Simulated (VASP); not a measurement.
# H6C2O in VASP: single point with r2SCAN

Aim: the single point of H6C2O with r2SCAN.

Everything below comes from runs of VASP 6.6.1. Logs are shortened: lines on timing, memory, paths and dates and some standing lists are left out, and cuts for length are marked.

## 1. The cell of the first run

The cell holds a disordered packing, 36 atoms: a = 7.042 Å, b = 7.042 Å, c = 7.042 Å, α = 90.00°, β = 90.00°, γ = 90.00°.

## 2. Single point, r2SCAN

File POSCAR:

```
H6C2O
1.0
    7.0419250000      0.0000000000      0.0000000000
    0.0000000000      7.0419250000      0.0000000000
    0.0000000000      0.0000000000      7.0419250000
C O H
8 4 24
Direct
    0.4517372735      0.7414307877      0.6578740898
    0.5568505771      0.7230409299      0.4623309677
    0.1670423925      0.2559243389      0.5101303976
   -0.0154645214      0.1974318102      0.4188343386
    0.6118497428      0.2352055723      0.8934772807
    0.4387294667      0.2492500275      1.0126776414
   -0.0436102344      0.7617377351      0.8953517682
    0.0822786383      0.5755244482      0.9454943073
    0.5737067634      0.9093820227      0.3763175552
   -0.0100824703     -0.0089748187      0.4291582202
    0.3948920217      0.0603102135      1.0836525524
    0.2217433443      0.6063824877      1.1017583970
    0.4421802277      0.9382661701      0.3322102976
    0.6945259996      0.6683399781      0.4938990404
    0.5232234084      0.6174874058      0.3543065284
    0.4897382463      0.6171323892      0.7321009525
    0.4669887850      0.8863769495      0.7238787689
    0.3073307370      0.7304110737      0.6128579898
   -0.0989076140     -0.0927729279      0.3618186788
   -0.1520748943      0.2636636999      0.4940268464
   -0.0247943567      0.2504428832      0.2742573941
    0.2066054381      0.4016089351      0.4599736578
    0.1660057442      0.2696279781      0.6655992502
    0.3074159410      0.1927881936      0.4891844205
    0.2560379442      0.0473734100      1.0437628915
    0.4607262929      0.3170297894      1.1543292495
    0.3194439021      0.3140050483      0.9469711762
    0.6739208384      0.3466949733      0.8161262723
    0.7342168512      0.1850346319      0.9729299872
    0.5765042939      0.1302626768      0.7879663586
    0.3366977069      0.6597343766      1.0284119754
   -0.0014626682      0.4414275926      0.9540005041
    0.1828051279      0.5442403888      0.8203580697
   -0.1100409334      0.7408201593      0.7670203815
   -0.1327193914      0.7930501958      1.0056625142
    0.0479556371      0.8852266958      0.8860645349
```

File INCAR.step1:

```
PREC = Accurate
ENCUT = 520
ISMEAR = -1
SIGMA = 0.002
LREAL = Auto
LASPH = True
NELM = 80
NBANDS = 64
GGA = PE
ALGO = Normal
EDIFF = 1E-4
LWAVE = True
LCHARG = False
```

File INCAR.step2:

```
PREC = Accurate
ENCUT = 520
EDIFF = 1E-7
ISMEAR = -1
SIGMA = 0.002
LREAL = Auto
LASPH = True
NELM = 80
ALGO = Normal
ISIF = 2
LWAVE = False
LCHARG = False
METAGGA = R2SCAN
LMIXTAU = True
NBANDS = 64
ISTART = 1
```

File KPOINTS:

```
Automatic mesh
0
Gamma
  1 1 1
```

Potentials or basis: VASP PAW PBE potentials, release 64 (C, O, H).

Run with:

```
> cat potpaw_PBE.64/C/POTCAR potpaw_PBE.64/O/POTCAR potpaw_PBE.64/H/POTCAR > POTCAR
> cp INCAR.step1 INCAR
> mpirun -np 1 vasp_gam > vasp.out
> cp INCAR.step2 INCAR
> mpirun -np 1 vasp_gam > vasp.out
```

OUTCAR:

```text
PREC = Accurate
   ENCUT = 520
   EDIFF = 1E-7
   ISMEAR = -1
   LREAL = Auto
   LASPH = True
   NELM = 80
   ISIF = 2
   METAGGA = R2SCAN
   ISTART = 1

 ion  position               nearest neighbor table
   1  0.452  0.741  0.658-  16 1.05  18 1.07  17 1.13   2 1.57
   2  0.557  0.723  0.462-  14 1.07  15 1.09   9 1.45   1 1.57
   3  0.167  0.256  0.510-  24 1.09  23 1.10  22 1.12   4 1.49
   4  0.985  0.197  0.419-  21 1.09  20 1.19  10 1.46   3 1.49
   5  0.612  0.235  0.893-  28 1.05  30 1.08  29 1.09   6 1.48
   6  0.439  0.249  0.013-  27 1.06  26 1.12  11 1.45   5 1.48
   7  0.956  0.762  0.895-  35 1.02  34 1.03  36 1.08   8 1.62
   8  0.082  0.576  0.945-  32 1.11  33 1.15  12 1.49   7 1.62
   9  0.574  0.909  0.376-  13 1.00   2 1.45
  10  0.990  0.991  0.429-  19 0.98   4 1.46
  11  0.395  0.060  0.084-  25 1.02   6 1.45
  12  0.222  0.606  0.102-  31 1.03   8 1.49
  13  0.442  0.938  0.332-   9 1.00
  14  0.695  0.668  0.494-   2 1.07
  15  0.523  0.617  0.354-   2 1.09
  16  0.490  0.617  0.732-   1 1.05
  17  0.467  0.886  0.724-   1 1.13
  18  0.307  0.730  0.613-   1 1.07
[... 16 lines left out ...]
  35  0.867  0.793  0.006-   7 1.02
  36  0.048  0.885  0.886-   7 1.08

  LATTYP: Found a simple cubic cell.
 ALAT       =     7.0419250000

  Lattice vectors:

 A1 = (   7.0419250000,   0.0000000000,   0.0000000000)
 A2 = (   0.0000000000,   7.0419250000,   0.0000000000)
 A3 = (   0.0000000000,   0.0000000000,   7.0419250000)

Analysis of symmetry for initial positions (statically):
=====================================================================
 Subroutine PRICEL returns:
 Original cell was already a primitive cell.

 Routine SETGRP: Setting up the symmetry group for a
 simple cubic supercell.

 Subroutine GETGRP returns: Found  1 space group operations
 (whereof  1 operations were pure point group operations)
 out of a pool of 48 trial point group operations.

The static configuration has the point symmetry C_1 .

Analysis of symmetry for dynamics (positions and initial velocities):
=====================================================================
 Subroutine PRICEL returns:
 Original cell was already a primitive cell.

 Routine SETGRP: Setting up the symmetry group for a
 simple cubic supercell.

 Subroutine GETGRP returns: Found  1 space group operations
 (whereof  1 operations were pure point group operations)
 out of a pool of 48 trial point group operations.

The dynamic configuration has the point symmetry C_1 .

 Subroutine INISYM returns: Found  1 space group operations
 (whereof  1 operations are pure point group operations),
 and found     1 'primitive' translations

----------------------------------------------------------------------------------------

                                     Primitive cell

  volume of cell :     349.2000

  direct lattice vectors                    reciprocal lattice vectors
     7.041925000  0.000000000  0.000000000     0.142006625  0.000000000  0.000000000
     0.000000000  7.041925000  0.000000000     0.000000000  0.142006625  0.000000000
     0.000000000  0.000000000  7.041925000     0.000000000  0.000000000  0.142006625

  length of vectors
     7.041925000  7.041925000  7.041925000     0.142006625  0.142006625  0.142006625

  position of ions in fractional coordinates (direct lattice)
     0.451737274  0.741430788  0.657874090
     0.556850577  0.723040930  0.462330968
     0.167042393  0.255924339  0.510130398
     0.984535479  0.197431810  0.418834339
     0.611849743  0.235205572  0.893477281
     0.438729467  0.249250027  0.012677641
[... 28 lines left out ...]
     0.867280609  0.793050196  0.005662514
     0.047955637  0.885226696  0.886064535

  ion indices of the primitive-cell ions
   primitive index   ion index
                 1           1
                 2           2
                 3           3
                 4           4
                 5           5
                 6           6
[... 28 lines left out ...]
                35          35
                36          36

----------------------------------------------------------------------------------------

 KPOINTS: Automatic mesh

Automatic generation of k-mesh.
 Grid dimensions read from file:
 generate k-points for:    1    1    1

 Generating k-lattice:

  Cartesian coordinates                     Fractional coordinates (reciprocal lattice)
     0.142006625  0.000000000  0.000000000     1.000000000  0.000000000  0.000000000
     0.000000000  0.142006625  0.000000000     0.000000000  1.000000000  0.000000000
     0.000000000  0.000000000  0.142006625     0.000000000  0.000000000  1.000000000

  Length of vectors
     0.142006625  0.142006625  0.142006625

  Shift w.r.t. Gamma in fractional coordinates (k-lattice)
     0.000000000  0.000000000  0.000000000

 Subroutine IBZKPT returns following result:
 ===========================================

 Found      1 irreducible k-points:

 Following reciprocal coordinates:
            Coordinates               Weight
  0.000000  0.000000  0.000000      1.000000
   k-points           NKPTS =      1   k-points in BZ     NKDIM =      1   number of bands    NBANDS=     64
   number of dos      NEDOS =    301   number of ions     NIONS =     36
   total plane-waves  NPLWV = 157464
   dimension x,y,z NGX =    54 NGY =   54 NGZ =   54
   dimension x,y,z NGXF=   108 NGYF=  108 NGZF=  108
   ions per type =               8   4  24
   NGX,Y,Z   is equivalent  to a cutoff of  12.75, 12.75, 12.75 a.u.
   NGXF,Y,Z  is equivalent  to a cutoff of  25.50, 25.50, 25.50 a.u.
 SYSTEM =  unknown system
   PREC   = accura    normal or accurate (medium, high low for compatibility)
   ISTART =      1    job   : 0-new  1-cont  2-samecut
   ICHARG =      0    charge: 1-file 2-atom 10-const
   ISPIN  =      1    spin polarized calculation?
   LNONCOLLINEAR =      F non collinear calculations
   LSORBIT =      F    spin-orbit coupling
   LASPH  =      T    aspherical Exc in radial PAW
   ENCUT  =  520.0 eV  38.22 Ry    6.18 a.u.  13.09 13.09 13.09*2*pi/ulx,y,z
   NELM   =     80;   NELMIN=  2; NELMDL=  0     # of ELM steps
   EDIFF  = 0.1E-06   stopping-criterion for ELM
   LREAL  =      T    real-space projection
   EDIFFG = 0.1E-05   stopping-criterion for IOM
   NSW    =      0    number of steps for IOM
   IBRION =     -1    ionic relax: 0-MD 1-quasi-New 2-CG
   NFREE  =      0    steps in history (QN), initial steepest desc. (CG)
   ISIF   =      2    stress and relaxation
   ISYM   =      2    0-nonsym 1-usesym 2-fastsym
   POTIM  = 0.5000    time-step for ionic-motion
   TEBEG  =    0.0;   TEEND  =   0.0 temperature during run
   PSTRESS=    0.0 pullay stress
   NELECT =      80.0000    total number of electrons
   NUPDOWN=      -1.0000    fix difference up-down
   EMIN   =  10.00;   EMAX   =-10.00  energy-range for DOS
   EFERMI =   0.00;   METHOD = LEGACY
   ISMEAR =    -1;   SIGMA  =   0.00  broadening in eV -4-tet -1-fermi 0-gaus
   EFERMI_NEDOS =   21; number of points for ismear=-14 and -15
   IALGO  =     38    algorithm
   IMIX   =      4    mixing-type and parameters
     AMIX     =   0.40;   BMIX     =  1.00
     AMIX_MAG =   1.60;   BMIX_MAG =  1.00
  volume/ion in A,a.u.               =       9.70        65.46
  Fermi-wavevector in a.u.,A,eV,Ry     =   1.001721  1.892978 13.652697  1.003445
  Thomas-Fermi vector in A             =   2.134161
   LORBIT       =      0    0 simple, 1 ext, 2 COOP (PROOUT), +10 PAW based schemes
   METAGGA = R2SCAN    functional components
   LHFCALC =     F    Hartree Fock is set to
   AEXX    =    0.0000 exact exchange contribution
   IVDW    =     0    specifies the selected vdW correction
   LEPSILON=     F    determine dielectric tensor
   LRPA    =     F    only Hartree local field effects (RPA)
 non-spin polarized calculation
  energy-cutoff  :      520.00
  volume of cell :      349.20
 maximum number of plane-waves:      4718
 NGX is ok and might be reduce to    54

 number of electron      80.0000004 magnetization

 Free energy of the ion-electron system (eV)
  ---------------------------------------------------
  ext. energy  EPLUGINS =         0.00000000
  ---------------------------------------------------
  free energy    TOTEN  =      -196.42029981 eV

  energy without entropy =     -196.42029981  energy(sigma->0) =     -196.42029981

 E-fermi :  -2.7624     XC(G=0):  -7.2690

 val. band max:       -2.8950764336   @ k =   0.0000   0.0000   0.0000
 cond. band min:       2.4875876458   @ k =   0.0000   0.0000   0.0000
 fundamental gap:      5.3826640794
 Fermi energy:        -2.7623777781

 k-point     1 :       0.0000    0.0000    0.0000
  band No.  band energies     occupation
      1     -23.3971      2.00000
      2     -22.8837      2.00000
      3     -22.8013      2.00000
      4     -22.6031      2.00000
      5     -16.4218      2.00000
      6     -16.1116      2.00000
[... 44 lines left out ...]
     51       5.7891      0.00000
     52       5.9568      0.00000
 [bands above 52 left out]

------------------------ aborting loop because EDIFF is reached ----------------------------------------

  FORCE on cell =-STRESS in cart. coord.  units (eV):
  Direction    XX          YY          ZZ          XY          YZ          ZX
  --------------------------------------------------------------------------------------
  -------------------------------------------------------------------------------------
  Total       -4.5729763     -3.5409310      0.3764196      1.8089060     -1.4290946      0.4945563
  in kB      -20.9814428    -16.2462771      1.7270646      8.2995088     -6.5568819      2.2690923
  external PRESSURE =     -11.8335518 kB  Pullay stress =       0.0000000 kB

 VOLUME and BASIS-vectors are now :
 -----------------------------------------------------------------------------
  energy-cutoff  :      520.00
  volume of cell :      349.20
      direct lattice vectors                 reciprocal lattice vectors
     7.041925000  0.000000000  0.000000000     0.142006625  0.000000000  0.000000000
     0.000000000  7.041925000  0.000000000     0.000000000  0.142006625  0.000000000
     0.000000000  0.000000000  7.041925000     0.000000000  0.000000000  0.142006625

 POSITION                                       TOTAL-FORCE (eV/Angst)
 -----------------------------------------------------------------------------------
      3.18110      5.22110      4.63270        -0.308361      0.855562     -2.733070
      3.92130      5.09160      3.25570         0.877266      1.507249      0.863254
      1.17630      1.80220      3.59230         1.390493      2.789412      0.866272
      6.93303      1.39030      2.94940        -1.490113     -1.261206      0.634944
      4.30860      1.65630      6.29180         0.467874     -1.413094      0.026675
      3.08950      1.75520      0.08927         1.215555      0.415565      3.006428
[... 28 lines left out ...]
      6.10732      5.58460      0.03988        -2.075415      0.256438      1.934801
      0.33770      6.23370      6.23960         0.478876      0.054820     -0.369320
 -----------------------------------------------------------------------------------
    total drift:                                0.009800      0.020264     -0.011545

  FREE ENERGIE OF THE ION-ELECTRON SYSTEM (eV)
  ---------------------------------------------------
  free  energy   TOTEN  =      -196.4202998059 eV

  energy  without entropy=     -196.4202998059  energy(sigma->0) =     -196.42029981
```

Run time: 1.9 min. Hardware: 1 thread of Intel Xeon 8481C, shared host; peak memory 0.41 GiB.

Results:

| Item | Value |
| --- | --- |
| Free energy | -196.4203 eV |
| Pressure | -1.2 GPa |
| Largest force | 4.487 eV/Å |
| Band gap on the k mesh | 5.38 eV |

Forces in eV/Å, atoms in the order of the input:
```
C   -0.308  0.856 -2.733
C    0.877  1.507  0.863
C    1.390  2.789  0.866
C   -1.490 -1.261  0.635
C    0.468 -1.413  0.027
C    1.216  0.416  3.006
C    3.833 -2.003  1.196
C    1.542  1.236 -1.886
O   -1.175 -0.851 -0.026
O    0.152 -0.263  0.067
O   -3.329 -0.566 -1.801
O    0.433  0.744 -1.933
H    1.423  0.083 -0.056
H    1.546  0.433  0.329
H   -1.539 -0.106  0.163
H    0.237 -0.709  1.407
H    0.479 -1.459 -0.312
H   -1.211 -0.016  0.363
H   -0.169  1.580  0.148
H    1.855 -1.014 -0.670
H    0.118 -0.155 -0.438
H   -0.626 -0.290  0.289
H   -0.609 -0.169 -0.134
H   -0.580 -1.189 -0.818
H    2.147 -0.421  0.929
H    0.167  0.702 -1.075
H   -0.639  0.190 -0.514
H   -0.230  1.879 -0.561
H   -0.095 -0.530  0.385
H    0.287 -0.485 -0.483
H   -1.993 -0.774  1.574
H    0.179  0.740  0.870
H   -1.490  0.447  0.781
H   -1.267 -0.239 -2.025
H   -2.075  0.256  1.935
H    0.479  0.055 -0.369
```

Caveat: the k points lie up to 0.89 Å⁻¹ apart; the atoms stand as in a frame of molecular dynamics; the PAW data sets were made with another functional, which shifts forces and pressure a little.
